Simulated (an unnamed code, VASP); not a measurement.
## One calculation of HfGa2As2, two programs

```
Hf Ga As
1.0
     4.09620    0.00000    0.00000
    -2.04810    3.54742    0.00000
     0.00000    0.00000    7.49694
Hf Ga As
1 2 2
Cartesian
  0.0000 0.0000 3.7485
  0.0000 0.0000 6.4205
  0.0000 0.0000 1.0764
  0.0000 2.3649 0.0000
  2.0481 1.1825 0.0000
```

Alike in both runs: task relaxation of cell and atoms; functional PBE; k mesh 6 × 6 × 2; occupations gaussian, width 0.1 eV; no spin polarisation.

```csv
,VASP,unnamed code
version,VASP 6.6.1,unnamed code
potentials or method,"VASP PAW PBE potentials, release 64 (Hf_pv, Ga_d, As)","scalar-relativistic, plane waves, PAW"
plane-wave cutoff (eV),600,420
valence electrons in the cell,46,82
```

VASP gave:

* gap on the k mesh at the Fermi level, each at its own relaxed structure (eV): none
* relaxed volume (Å³/atom): 28.26
* relaxed length of the cell vector where the two differ most in proportion (Å): 9.247

**Question.** Which values does the unnamed code return?

**Answer.** gap on the k mesh at the Fermi level, each at its own relaxed structure (eV): none; relaxed volume (Å³/atom): 28.26; relaxed length of the cell vector where the two differ most in proportion (Å): 9.254.

A gap of «none» marks a metal or a gap that the smearing closes. VASP's potentials hold 46 valence electrons a cell and the unnamed code's 82, so a difference there can come from the potentials and not from the codes.

The k mesh is coarse, so the values compare programs but aren't converged. Spin-orbit coupling is off throughout. Noted on VASP's run: the volume moved by over 15 %.

Cost of the runs:

|  | VASP | unnamed code |
| --- | --- | --- |
| wall time | not given | 55 s |
| run on | 1 core | 1 thread |
| processor | virtual AMD Turin | Intel Xeon 6975P-C (Granite Rapids) |
| launch command | `mpirun -np 1 vasp_std > vasp.out` | `dft run input.yaml --threads 1 --pin off --max-ram 2560MiB --backend cpu --events-out ev --progress --plain --runs-dir out` |

Each run was timed once on a shared host, so it is rough. The unnamed code's time covers its whole relaxation, of 16 steps. The unnamed code was a development build.
